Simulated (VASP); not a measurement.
# CrSO in VASP: further runs

Aim: see how the results for CrSO move with the level of theory and the settings. Levels: PBE, r2SCAN. Tasks: single point.

Everything below comes from runs of VASP 6.6.1. Logs are shortened: lines on timing, memory, paths and dates and some standing lists are left out, and cuts for length are marked.

## (1) The cell of the first run

The cell holds a slab with vacuum, 3 atoms: a = 2.819 Å, b = 2.819 Å, c = 29.435 Å, α = 90.00°, β = 90.00°, γ = 120.00°.

## (2) Single point, PBE

Input file INCAR:

```
PREC = Accurate
ENCUT = 520
EDIFF = 1E-6
ISMEAR = 0
SIGMA = 0.01
LREAL = False
LASPH = True
NELM = 60
ALGO = Normal
ISIF = 2
LWAVE = False
LCHARG = False
LDIPOL = True
IDIPOL = 3
DIPOL = 0.5 0.5 0.306
GGA = PE
NBANDS = 19
```

Input file KPOINTS:

```
Automatic mesh
0
Gamma
  12 12 1
```

Input file POSCAR:

```
CrSO
1.0
    2.8190687190      0.0000000000      0.0000000000
   -1.4095343595      2.4413851257      0.0000000000
    0.0000000000      0.0000000000     29.4349195984
Cr O S
1 1 1
Direct
    0.3333333333      0.6666666667      0.3112973840
    0.6666666667      0.3333333333      0.3471228743
    0.6666666667      0.3333333333      0.2588575996
```

Potentials or basis: VASP PAW PBE potentials, release 64 (Cr_pv, O, S).

On the command line:

```bash
$ cat potpaw_PBE.64/Cr_pv/POTCAR potpaw_PBE.64/O/POTCAR potpaw_PBE.64/S/POTCAR > POTCAR
$ mpirun -np 1 vasp_std > vasp.out
```

OUTCAR:

```text
PREC = Accurate
   ENCUT = 520
   EDIFF = 1E-6
   ISMEAR = 0
   LREAL = False
   LASPH = True
   NELM = 60
   ISIF = 2
   GGA = PE

 ion  position               nearest neighbor table
   1  0.333  0.667  0.311-   2 1.94   2 1.94   2 1.94   3 2.24   3 2.24   3 2.24
   2  0.667  0.333  0.347-   1 1.94   1 1.94   1 1.94
   3  0.667  0.333  0.259-   1 2.24   1 2.24   1 2.24

  LATTYP: Found a hexagonal cell.
 ALAT       =     2.8190687190
 C/A-ratio  =    10.4413629224

  Lattice vectors:

 A1 = (   2.8190687190,   0.0000000000,   0.0000000000)
 A2 = (  -1.4095343595,   2.4413851257,   0.0000000000)
 A3 = (   0.0000000000,   0.0000000000,  29.4349195984)

Analysis of symmetry for initial positions (statically):
=====================================================================
 Subroutine PRICEL returns:
 Original cell was already a primitive cell.

 Routine SETGRP: Setting up the symmetry group for a
 hexagonal supercell.

 Subroutine GETGRP returns: Found  6 space group operations
 (whereof  6 operations were pure point group operations)
 out of a pool of 24 trial point group operations.

The static configuration has the point symmetry C_3v.

Analysis of symmetry for dynamics (positions and initial velocities):
=====================================================================
 Subroutine PRICEL returns:
 Original cell was already a primitive cell.

 Routine SETGRP: Setting up the symmetry group for a
 hexagonal supercell.

 Subroutine GETGRP returns: Found  6 space group operations
 (whereof  6 operations were pure point group operations)
 out of a pool of 24 trial point group operations.

The dynamic configuration has the point symmetry C_3v.

 Subroutine INISYM returns: Found  6 space group operations
 (whereof  6 operations are pure point group operations),
 and found     1 'primitive' translations

----------------------------------------------------------------------------------------

                                     Primitive cell

  volume of cell :     202.5838

  direct lattice vectors                    reciprocal lattice vectors
     2.819068719  0.000000000  0.000000000     0.354727075  0.204801772  0.000000000
    -1.409534360  2.441385126  0.000000000     0.000000000  0.409603544  0.000000000
     0.000000000  0.000000000 29.434919598     0.000000000  0.000000000  0.033973254

  length of vectors
     2.819068719  2.819068719 29.434919598     0.409603544  0.409603544  0.033973254

  position of ions in fractional coordinates (direct lattice)
     0.333333333  0.666666667  0.311297384
     0.666666667  0.333333333  0.347122874
[... 81 lines left out ...]
   POTIM  = 0.5000    time-step for ionic-motion
   TEBEG  =    0.0;   TEEND  =   0.0 temperature during run
   PSTRESS=    0.0 pullay stress
   NELECT =      24.0000    total number of electrons
   NUPDOWN=      -1.0000    fix difference up-down
   EMIN   =  10.00;   EMAX   =-10.00  energy-range for DOS
   EFERMI =   0.00;   METHOD = LEGACY
   ISMEAR =     0;   SIGMA  =   0.01  broadening in eV -4-tet -1-fermi 0-gaus
   EFERMI_NEDOS =   21; number of points for ismear=-14 and -15
   IALGO  =     38    algorithm
   IMIX   =      4    mixing-type and parameters
     AMIX     =   0.40;   BMIX     =  1.00
     AMIX_MAG =   1.60;   BMIX_MAG =  1.00
  volume/ion in A,a.u.               =      67.53       455.70
  Fermi-wavevector in a.u.,A,eV,Ry     =   0.804039  1.519413  8.795871  0.646478
  Thomas-Fermi vector in A             =   1.912020
   LORBIT       =      0    0 simple, 1 ext, 2 COOP (PROOUT), +10 PAW based schemes
   GGA     = PE    functional components
   LHFCALC =     F    Hartree Fock is set to
   AEXX    =    0.0000 exact exchange contribution
   IVDW    =     0    specifies the selected vdW correction
   LEPSILON=     F    determine dielectric tensor
   LRPA    =     F    only Hartree local field effects (RPA)
 non-spin polarized calculation
 Gauss-broadening in eV      SIGMA  =   0.01
  energy-cutoff  :      520.00
  volume of cell :      202.58
 maximum number of plane-waves:      5492
 NGX is ok and might be reduce to    24
   NGX = 11   NGY = 11   NGZ =109

 dipolmoment           0.000000      0.000000     -0.000002 electrons x Angstroem

 number of electron      23.9999994 magnetization

 dipolmoment           0.000000      0.000000      0.093921 electrons x Angstroem

 Free energy of the ion-electron system (eV)
  ---------------------------------------------------
  ext. energy  EPLUGINS =         0.00000000
  ---------------------------------------------------
  free energy    TOTEN  =       -21.84204871 eV

  energy without entropy =      -21.84204871  energy(sigma->0) =      -21.84204871

 E-fermi :  -3.3623     XC(G=0):  -2.4382

 val. band max:       -3.4187642716   @ k =   0.0000   0.0000   0.0000
 cond. band min:      -3.2533969014   @ k =   0.3333   0.3333   0.0000
 fundamental gap:      0.1653673702
 Fermi energy:        -3.3622635751

 k-point     1 :       0.0000    0.0000    0.0000
  band No.  band energies     occupation
      1     -47.5497      2.00000
      2     -47.3636      2.00000
      3     -47.3636      2.00000
      4     -22.7349      2.00000
      5     -19.4225      2.00000
      6     -10.3645      2.00000
[... 395 lines left out ...]
      6     -10.2415      2.00000
[... 11 lines left out ...]
     18       3.9842      0.00000
     19       4.1461      0.00000

------------------------ aborting loop because EDIFF is reached ----------------------------------------

 vacuum level on the upper side and lower side of the slab       (xc-potential included)         1.205        -1.221

  FORCE on cell =-STRESS in cart. coord.  units (eV):
  Direction    XX          YY          ZZ          XY          YZ          ZX
  --------------------------------------------------------------------------------------
  -------------------------------------------------------------------------------------
  Total        0.7033999      0.7033999      0.9582503      0.0000000      0.0000000     -0.0000000
  in kB        5.5629873      5.5629873      7.5785256      0.0000000      0.0000000     -0.0000000
  external PRESSURE =       6.2348334 kB  Pullay stress =       0.0000000 kB

 VOLUME and BASIS-vectors are now :
 -----------------------------------------------------------------------------
  energy-cutoff  :      520.00
  volume of cell :      202.58
      direct lattice vectors                 reciprocal lattice vectors
     2.819068719  0.000000000  0.000000000     0.354727075  0.204801772  0.000000000
    -1.409534360  2.441385126  0.000000000     0.000000000  0.409603544  0.000000000
     0.000000000  0.000000000 29.434919598     0.000000000  0.000000000  0.033973254

 POSITION                                       TOTAL-FORCE (eV/Angst)
 -----------------------------------------------------------------------------------
     -0.00000      1.62759      9.16301         0.000000      0.000000     -0.100172
      1.40953      0.81380     10.21753        -0.000000     -0.000000      0.442183
      1.40953      0.81380      7.61945         0.000000      0.000000     -0.342011
 -----------------------------------------------------------------------------------
    total drift:                               -0.000000      0.000000     -0.000061

  FREE ENERGIE OF THE ION-ELECTRON SYSTEM (eV)
  ---------------------------------------------------
  free  energy   TOTEN  =       -21.8420487098 eV

  energy  without entropy=      -21.8420487098  energy(sigma->0) =      -21.84204871

 vacuum level on the upper side and lower side of the slab         3.585         1.115
```

stdout:

```text
POSCAR found type information on POSCAR CrO S
 POSCAR found :  3 types and       3 ions
 scaLAPACK will be used
 LDA part: xc-table for (Slater+PW92), standard interpolation
 POSCAR, INCAR and KPOINTS ok, starting setup
 FFT: planning ... GRIDC
 FFT: planning ... GRID_SOFT
 FFT: planning ... GRID
 WAVECAR not read
 entering main loop
```

Run time: 4.2 min. Hardware: 1 thread of Intel Xeon 8259CL, shared host; peak memory 0.38 GiB.

What came out:

- Free energy: -21.8420 eV
- Largest force: 0.442 eV/Å
- Band gap on the k mesh: 0.17 eV (least direct gap 1.27 eV)

Forces in eV/Å, atoms in the order of the input:
```
Cr   0.000  0.000 -0.100
O    0.000  0.000  0.442
S    0.000  0.000 -0.342
```

Caveat: semilocal functionals underestimate gaps, and a narrow one can read as zero; the run has no spin polarisation. Spin polarisation is off, so any magnetic state and its effect on volume and gap are missing.

## (3) Single point, r2SCAN

POSCAR is that of step 2.

Input file INCAR.step1:

```
ALGO = Normal
DIPOL = 0.5 0.5 0.306
EDIFF = 1E-4
ENCUT = 520
GGA = PE
IDIPOL = 3
ISMEAR = 0
LASPH = T
LCHARG = F
LDIPOL = T
LREAL = F
LWAVE = T
NBANDS = 19
NELM = 60
PREC = Accurate
SIGMA = 0.01
```

Input file INCAR.step2:

```
ALGO = Normal
DIPOL = 0.5 0.5 0.306
EDIFF = 1E-6
ENCUT = 520
IDIPOL = 3
ISIF = 2
ISMEAR = 0
ISTART = 1
LASPH = T
LCHARG = F
LDIPOL = T
LMIXTAU = T
LREAL = F
LWAVE = F
METAGGA = R2SCAN
NBANDS = 19
NELM = 60
PREC = Accurate
SIGMA = 0.01
```

Input file KPOINTS:

```
k-points
0
Gamma
  12 12 1
```

Potentials or basis: VASP PAW PBE potentials, release 64 (Cr_pv, O, S).

On the command line:

```bash
$ cat potpaw_PBE.64/Cr_pv/POTCAR potpaw_PBE.64/O/POTCAR potpaw_PBE.64/S/POTCAR > POTCAR
$ cp INCAR.step1 INCAR
$ mpirun -np 1 vasp_std > vasp.out
$ cp INCAR.step2 INCAR
$ mpirun -np 1 vasp_std > vasp.out
```

Run time: 20 min. Hardware: 1 thread of Intel Xeon 8259CL, shared host; peak memory 0.44 GiB.

The run converged. Its results:

| Quantity | Value |
| --- | --- |
| Free energy | -32.1794 eV |
| Largest force | 0.093 eV/Å |
| Band gap on the k mesh | 0.18 eV (least direct gap 1.28 eV) |

Forces in eV/Å, atoms in the order of the input:
```
Cr   0.000  0.000 -0.071
O    0.000  0.000  0.093
S    0.000  0.000 -0.022
```

Levels at points of the mesh, in eV from the valence-band top:
```csv
k point,band 8,band 9,band 10,band 11,band 12,band 13,band 14,band 15,band 16,band 17
"(0.00, 0.00, 0.00)",-4.64,-3.69,-1.96,-1.96,0.00,1.67,1.67,2.25,2.81,2.81
"(0.50, 0.00, 0.00)",-5.12,-4.66,-2.99,-2.23,-1.14,0.72,0.76,2.18,2.49,2.96
```

Caveat: semilocal functionals underestimate gaps, and a narrow one can read as zero; the PAW data sets were made with another functional, which shifts forces and pressure a little; the run has no spin polarisation. Spin polarisation is off, so any magnetic state and its effect on volume and gap are missing.
